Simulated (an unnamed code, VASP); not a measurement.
# Ca4Au in VASP and in the unnamed code

The input INCAR:

```
PREC = Accurate ; ENCUT = 600
EDIFF = 1E-6 ; ISMEAR = 0
SIGMA = 0.1 ; LREAL = F
LASPH = T ; NELM = 100
ALGO = Fast ; ISIF = 3
LWAVE = F ; LCHARG = F
GGA = PE ; IBRION = 2
NSW = 100 ; EDIFFG = -0.01
```

File KPOINTS:

```
regular mesh
0
Gamma
  8 8 8
```

The input POSCAR:

```
Ca4Au
1.0
   -3.5759876156      3.5759876156      3.5759876156
    3.5759876156     -3.5759876156      3.5759876156
    3.5759876156      3.5759876156     -3.5759876156
Ca Au
4 1
Direct
    0.0000000000      0.5000000000      0.0000000000
    0.5000000000      0.5000000000      0.5000000000
    0.0000000000      0.0000000000      0.5000000000
    0.5000000000      0.0000000000      0.0000000000
    0.0000000000      0.0000000000      0.0000000000
```

Input for the unnamed code:

```yaml
crystal:
  lattice:
    - [-3.5759876156, 3.5759876156, 3.5759876156]
    - [3.5759876156, -3.5759876156, 3.5759876156]
    - [3.5759876156, 3.5759876156, -3.5759876156]
  atoms:
    - { symbol: Ca, position: [0.0, 0.5, 0.0] }
    - { symbol: Ca, position: [0.5, 0.5, 0.5] }
    - { symbol: Ca, position: [0.0, 0.0, 0.5] }
    - { symbol: Ca, position: [0.5, 0.0, 0.0] }
    - { symbol: Au, position: [0.0, 0.0, 0.0] }
basis:
  ecutwfc: 420
kpoints:
  mp_grid: { grid: [8, 8, 8] }
hamiltonian:
  xc: pbe
scf:
  occupations: { method: gaussian, width: 0.1 }
output:
  forces: true
  stress: true
  eigenvalues: true
  write_density: true
  write_potential: true
  elf: true
  volumetric_format: npy
relax:
  adjacent_minimum: "off"
  f_tol: 0.01
  max_steps: 80
  cell: { stress_tol: 0.05 }
```

Change from the starting cell: species swapped into the GeF4 type (I-43m, No. 217).

Alike in both runs: task relaxation of cell and atoms; functional PBE; k mesh 8 × 8 × 8; occupations gaussian, width 0.1 eV; no spin polarisation.

|  | VASP | unnamed code |
| --- | --- | --- |
| version | VASP 6.6.1 | unnamed code |
| potentials or method | VASP PAW PBE potentials, release 64 (Ca_sv, Au) | scalar-relativistic, plane waves, PAW |
| plane-wave cutoff (eV) | 600 | 420 |
| valence electrons in the cell | 51 | 59 |

VASP gave:

* gap on the k mesh at the Fermi level, each at its own relaxed structure (eV): none
* relaxed volume (Å³/atom): 37.04
* relaxed length of the cell vector where the two differ most in proportion (Å): 6.219

Problem. What did the unnamed code give for the same quantities?

Solution. gap on the k mesh at the Fermi level, each at its own relaxed structure (eV): none; relaxed volume (Å³/atom): 36.96; relaxed length of the cell vector where the two differ most in proportion (Å): 6.215.

A gap of «none» marks a metal or a gap that the smearing closes. VASP's potentials hold 51 valence electrons a cell and the unnamed code's 59, so a difference there can come from the potentials and not from the codes.

Neither program's run includes spin-orbit coupling.

Time and hardware:

- unnamed code: 32 s of wall time on 1 thread of an Arm Neoverse V2, started by `dft run input.yaml --threads 1 --pin off --max-ram 2560MiB --backend cpu --events-out ev --progress --plain --runs-dir out`.

Each time is that of a single run on a host shared with other jobs, which can slow it. The unnamed code's time covers its whole relaxation, of 4 steps. The unnamed code was a development build.
